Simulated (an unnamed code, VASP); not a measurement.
Two plane-wave programs on TaSi2

INCAR

```
SYSTEM = TaSi2
ALGO = Normal
EDIFF = 1E-6
ENCUT = 520
GGA = PS
ISIF = 2
ISMEAR = 0
LASPH = .TRUE.
LCHARG = .FALSE.
LREAL = .FALSE.
LWAVE = .FALSE.
NBANDS = 38
NELM = 60
PREC = Accurate
SIGMA = 0.15
```

The input KPOINTS:

```
k-points
0
G
  12 12 6
  0 0 0
```

POSCAR

```
TaSi2
1.0
    4.6418380436      0.0000000000      0.0000000000
   -2.3209190218      4.0199496660      0.0000000000
    0.0000000000      0.0000000000      6.7196787534
Ta Si
3 6
Direct
    0.5000000000      0.0000000000      0.5000000000
    0.5000000000      0.5000000000      0.8333333333
    0.0000000000      0.5000000000      0.1666666667
    0.1592675430      0.3185350860      0.5000000000
    0.8407324570      0.1592675430      0.8333333333
    0.6814649140      0.8407324570      0.1666666667
    0.8407324570      0.6814649140      0.5000000000
    0.1592675430      0.8407324570      0.8333333333
    0.3185350860      0.1592675430      0.1666666667
```

Input for the unnamed code:

```yaml
crystal:
  lattice:
    - [4.6418380436, 0.0, 0.0]
    - [-2.3209190218, 4.019949666, 0.0]
    - [0.0, 0.0, 6.7196787534]
  atoms:
    - { symbol: Ta, position: [0.5, 0.0, 0.5] }
    - { symbol: Ta, position: [0.5, 0.5, 0.8333333333] }
    - { symbol: Ta, position: [0.0, 0.5, 0.1666666667] }
    - { symbol: Si, position: [0.159267543, 0.318535086, 0.5] }
    - { symbol: Si, position: [0.840732457, 0.159267543, 0.8333333333] }
    - { symbol: Si, position: [0.681464914, 0.840732457, 0.1666666667] }
    - { symbol: Si, position: [0.840732457, 0.681464914, 0.5] }
    - { symbol: Si, position: [0.159267543, 0.840732457, 0.8333333333] }
    - { symbol: Si, position: [0.318535086, 0.159267543, 0.1666666667] }
basis:
  ecutwfc: 420
kpoints:
  mp_grid: { grid: [12, 12, 6] }
hamiltonian:
  xc: pbesol
scf:
  occupations: { method: gaussian, width: 0.15 }
output:
  forces: true
  stress: true
  eigenvalues: true
```

Change from the starting cell: strain -0.025 along x and y, +0.025 along z, atoms carried along.

Alike in both runs: task single point; functional PBEsol; k mesh 12 × 12 × 6; occupations gaussian, width 0.15 eV; no spin polarisation.

```csv
,VASP,unnamed code
version,VASP 6.6.1,unnamed code
potentials or method,"VASP PAW PBE potentials, release 64 (Ta_pv, Si)","scalar-relativistic, plane waves, PAW"
plane-wave cutoff (eV),520,420
valence electrons in the cell,57,63
```

```csv
,VASP,unnamed code,unnamed code less VASP
gap on the k mesh at the Fermi level (eV),none,none,-
pressure (GPa),5.2,4.9,-0.37
"traceless stress, the component that is largest in VASP (GPa)",-10.80,-10.83,-0.030
rms of the force components (eV/Å),0.093,0.093,+0.0001
```

VASP's potentials were made for PBE, not for PBEsol. Atom by atom the forces differ by 0.000 eV/Å (rms over components). A gap of «none» marks a metal or a gap that the smearing closes. VASP's potentials hold 57 valence electrons a cell and the unnamed code's 63, so a difference there can come from the potentials and not from the codes.

Spin-orbit coupling is off throughout.

How long it took:

- unnamed code: 7.5 s of wall time on 2 threads of an Intel Xeon 6975P-C (Granite Rapids), started by `dft run input.yaml --threads 2 --pin off --max-ram 5120MiB --backend cpu --events-out ev --progress --plain --runs-dir out`.

Each time is that of a single run on a shared host, so it is rough. A run may also have computed things that aren't shown. The unnamed code was a development build. These times show the scale of the cost.
